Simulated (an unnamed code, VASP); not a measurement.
## Two plane-wave programs on Re

```
CELL_PARAMETERS angstrom
0.00000 1.97500 1.97500
1.97500 0.00000 1.97500
1.97500 1.97500 0.00000
ATOMIC_POSITIONS crystal
Re 0.00000 0.00000 0.00000
```

Alike in both runs: task electric field gradients; functional LDA; k mesh 14 × 14 × 14; occupations fermi-dirac, width 0.05 eV; no spin polarisation.

|  | VASP | unnamed code |
| --- | --- | --- |
| version | VASP 6.6.1 | unnamed code |
| potentials or method | VASP PAW LDA potentials, release 64 (Re) | PAW with the unnamed code's default frozen-core files, scalar-relativistic |
| plane-wave cutoff (eV) | 520 | 420 |
| valence electrons in the cell | 7 | 15 |

|  | VASP | unnamed code | unnamed code less VASP |
| --- | --- | --- | --- |
| pressure (GPa) | -23.1 | -23.9 | -0.70 |

LDA's correlation is that of Perdew and Zunger in VASP and of Perdew and Wang (1992) in the unnamed code. VASP's potentials hold 7 valence electrons a cell and the unnamed code's 15, so a difference there can come from the potentials and not from the codes.

Spin-orbit coupling is off throughout.
